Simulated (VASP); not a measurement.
Write the native input for VASP 6.6.1 that does the following.

```
Task                   : single point
Functional             : PBEsol
Potentials or basis    : VASP PAW PBE potentials, release 64 (Co)
Cutoff                 : 520 eV
k mesh                 : 21 × 21 × 15
Occupations            : fermi-dirac, width 0.1 eV
Spin                   : no spin polarisation
Dipole correction      : no
Further INCAR settings : ALGO = Normal; EDIFF = 1e-06; NBANDS = 16
```

The structure of Co lies in POSCAR:

```
Co
1.0
   -2.8306200317      2.4643491344      1.1930980348
    2.4643491344     -2.8306200317      1.1930980348
    2.0672475446      2.0672475446     -1.8639238541
Co
2
Direct
    0.9889355944      0.0110644056      1.0000000000
    0.7610644056      0.2389355944      0.5000000000
```

One way to write it, as run:

INCAR

```
PREC = Accurate
ENCUT = 520
EDIFF = 1E-6
ISMEAR = -1
SIGMA = 0.1
LREAL = False
LASPH = True
NELM = 100
ALGO = Normal
ISIF = 2
LWAVE = False
LCHARG = True
GGA = PS
LELF = True
LVHAR = True
NBANDS = 16
```

KPOINTS

```
Automatic mesh
0
Gamma
  21 21 15
```

Potentials or basis: VASP PAW PBE potentials, release 64 (Co).

The run is started by

```console
$ cat potpaw_PBE.64/Co/POTCAR > POTCAR
$ mpirun -np 1 vasp_std > vasp.out
```

It gave:

| Property | Result |
| --- | --- |
| Pressure | -17.1 GPa |
| Largest force | 0.166 eV/Å |
| Band gap on the k mesh | zero (bands 9 and 10 overlap by 1.20 eV) |

Caveat: the cell stands under tension; the PAW data sets were made with another functional, which shifts forces and pressure a little; the run has no spin polarisation.

Run time: 22 min on 1 thread of Intel(R) Xeon(R) Platinum 8259CL CPU @ 2.50GHz (Skylake/Cascade Lake), on a shared host, peak memory 0.63 GiB.
